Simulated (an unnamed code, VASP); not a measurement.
## Al in VASP and in the unnamed code

```
Al
1.0
     2.81442    0.00000    0.00000
    -1.40721    2.43736    0.00000
     0.00000    0.00000    9.24105
Al
4
Cartesian
  -0.1214 0.0000 0.0000
  0.0000 1.6249 2.3103
  0.1214 0.0000 4.6205
  1.4072 0.8125 6.9308
```

Alike in both runs: task single point; functional PBE; dispersion D3(BJ); k mesh 18 × 18 × 4; occupations gaussian, width 0.15 eV; no spin polarisation.

```csv
,VASP,unnamed code
version,VASP 6.6.1,unnamed code
potentials or method,"VASP PAW PBE potentials, release 64 (Al)","scalar-relativistic, plane waves, PAW"
plane-wave cutoff (eV),500,420
valence electrons in the cell,12,12
```

```csv
,VASP,unnamed code,unnamed code less VASP
gap on the k mesh at the Fermi level (eV),none,none,-
pressure (GPa),0.1,0.1,+0.01
"traceless stress, the component that is largest in VASP (GPa)",0.42,0.42,-0.003
rms of the force components (eV/Å),0.041,0.042,+0.0003
```

Atom by atom the forces differ by 0.000 eV/Å (rms over components). A gap of «none» marks a metal or a gap that the smearing closes.

How long it took:

|  | VASP | unnamed code |
| --- | --- | --- |
| wall time | not given | 57 s |
| run on | 1 core | 2 threads |
| processor | virtual AMD Turin | Arm Neoverse N1 |
| launch command | `mpirun -np 1 vasp_std > vasp.out` | `dft run input.yaml --threads 2 --pin off --max-ram 4096MiB --backend cpu --events-out ev --progress --plain --runs-dir out` |

Each time is that of a single run on a shared host, so it is rough. A run may also have computed things that aren't shown. The unnamed code was a development build. These times show the scale of the cost.
